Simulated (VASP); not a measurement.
The system is GaN.

```
CELL_PARAMETERS angstrom
0.00000 2.25350 2.25350
2.25350 0.00000 2.25350
2.25350 2.25350 0.00000
ATOMIC_POSITIONS crystal
Ga 0.00000 0.00000 0.00000
N 0.25000 0.25000 0.25000
```

Program: VASP 6.6.1. Alike in all runs: task single point; cell as given; smearing fermi-dirac 0.05 eV.

Task: Order these runs on this cell by their pressure, lowest first.
A. level LDA; potentials or basis VASP PAW LDA potentials, release 64 (Ga_d, N_h); spin non-collinear, zero start, SOC; k mesh 10 × 10 × 10; cutoff (eV) 1330
B. level r2SCANh; potentials or basis VASP PAW PBE potentials, release 64 (Ga_d, N_h); spin off; k mesh 5 × 5 × 5; cutoff (eV) 1080; grid for exact exchange (PRECFOCK) Normal; share of exact exchange 0.1
C. level B3LYP; potentials or basis VASP PAW PBE potentials, release 64 (Ga_d, N_h); spin off; k mesh 6 × 6 × 6; cutoff (eV) 1000; grid for exact exchange (PRECFOCK) Normal; share of exact exchange 0.2
D. level r2SCAN; potentials or basis VASP PAW PBE potentials, release 64 (Ga_d, N_h); spin off; k mesh 10 × 10 × 10; cutoff (eV) 1460

Result: A (-5.6 GPa), B (-1.8 GPa), D (-0.1 GPa), C (5.3 GPa).

Caveats: some runs use coarse meshes; the PAW data sets were made with another functional, which shifts forces and pressure a little (at least some runs); the cell stands under pressure (at least some runs); the cell stands under tension (at least some runs).

Wall-clock times with 2 atoms in the input: r2SCAN single point, 4.2 min; LDA single point with spin-orbit coupling, 6.2 min; r2SCANh single point, 22 min; B3LYP single point, 40 min. They ran on one MPI rank of various AMD EPYC and Intel Xeon processors. Launch command of the longest: `mpirun -np 1 vasp_std > vasp.out`. Each time covers all that its run computed. The hosts were shared with other jobs.
